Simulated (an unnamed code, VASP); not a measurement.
# Ga3BAs4: VASP beside the unnamed code

The input INCAR:

```
SYSTEM = Ga3BAs4
  ALGO = Normal
  EDIFF = 1E-6
  ENCUT = 500
  GGA = PS
  GGA_COMPAT = .False.
  ISIF = 2
  ISMEAR = 0
  LASPH = .True.
  LCHARG = .False.
  LREAL = .False.
  LWAVE = .False.
  NBANDS = 41
  NELM = 120
  PREC = Accurate
  SIGMA = 0.1
```

KPOINTS

```
k-points
0
Gamma
  6 6 4
  0 0 0
```

File POSCAR:

```
Ga3BAs4
1.0
    0.0000000000      2.7534432900     -2.7534432900
   -2.7534432900     -5.5068865800     -2.7534432900
   -5.5068865800      2.7534432900      2.7534432900
Ga B As
3 1 4
Direct
    0.7500000000      0.5000000000      0.2500000000
    0.0000000000      0.0000000000      0.0000000000
    0.2500000000      0.5000000000      0.7500000000
    0.5000000000      0.0000000000      0.5000000000
    0.9375000000      0.8750000000      0.3125000000
    0.1875000000      0.3750000000      0.0625000000
    0.4375000000      0.8750000000      0.8125000000
    0.6875000000      0.3750000000      0.5625000000
```

Input for the unnamed code:

```yaml
crystal:
  lattice:
    - [0.0, 2.75344329, -2.75344329]
    - [-2.75344329, -5.50688658, -2.75344329]
    - [-5.50688658, 2.75344329, 2.75344329]
  atoms:
    - { symbol: Ga, position: [0.75, 0.5, 0.25] }
    - { symbol: Ga, position: [0.0, 0.0, 0.0] }
    - { symbol: Ga, position: [0.25, 0.5, 0.75] }
    - { symbol: B, position: [0.5, 0.0, 0.5] }
    - { symbol: As, position: [0.9375, 0.875, 0.3125] }
    - { symbol: As, position: [0.1875, 0.375, 0.0625] }
    - { symbol: As, position: [0.4375, 0.875, 0.8125] }
    - { symbol: As, position: [0.6875, 0.375, 0.5625] }
basis:
  ecutwfc: 420
kpoints:
  mp_grid: { grid: [6, 6, 4] }
hamiltonian:
  xc: pbesol
  pseudopotentials: { kind: paw }
scf:
  occupations: { method: gaussian, width: 0.1 }
output:
  forces: true
  stress: true
  eigenvalues: true
```

Alike in both runs: task single point; functional PBEsol; k mesh 6 × 6 × 4; occupations gaussian, width 0.1 eV; no spin polarisation.

|  | VASP | unnamed code |
| --- | --- | --- |
| version | VASP 6.6.1 | unnamed code |
| potentials or method | VASP PAW PBE potentials, release 64 (Ga_d, B, As) | scalar-relativistic, plane waves, PAW |
| plane-wave cutoff (eV) | 500 | 420 |
| valence electrons in the cell | 62 | 102 |

```tsv
	VASP	unnamed code	unnamed code less VASP
gap on the k mesh at the Fermi level (eV)	0.55	0.54	-0.012
least direct gap on the mesh (eV)	0.55	0.54	-0.012
pressure (GPa)	-0.7	-0.8	-0.17
traceless stress, the component that is largest in VASP (GPa)	-0.17	-0.17	+0.001
rms of the force components (eV/Å)	0.839	0.837	-0.0018
```

VASP's potentials were made for PBE, not for PBEsol. Atom by atom the forces differ by 0.002 eV/Å (rms over components). VASP's potentials hold 62 valence electrons a cell and the unnamed code's 102, so a difference there can come from the potentials and not from the codes.

Run times:

|  | VASP | unnamed code |
| --- | --- | --- |
| wall time | not given | 11 s |
| run on | 1 core | 4 threads |
| processor | virtual AMD Turin | AMD EPYC 7R43 (Zen 3) |
| launch command | `mpirun -np 1 vasp_std > vasp.out` | `dft run input.yaml --threads 4 --pin off --max-ram 10240MiB --backend cpu --events-out ev --progress --plain --runs-dir out` |

Each run was timed once on a shared host, so it is rough. A run may also have computed things that aren't shown. The unnamed code was a development build.
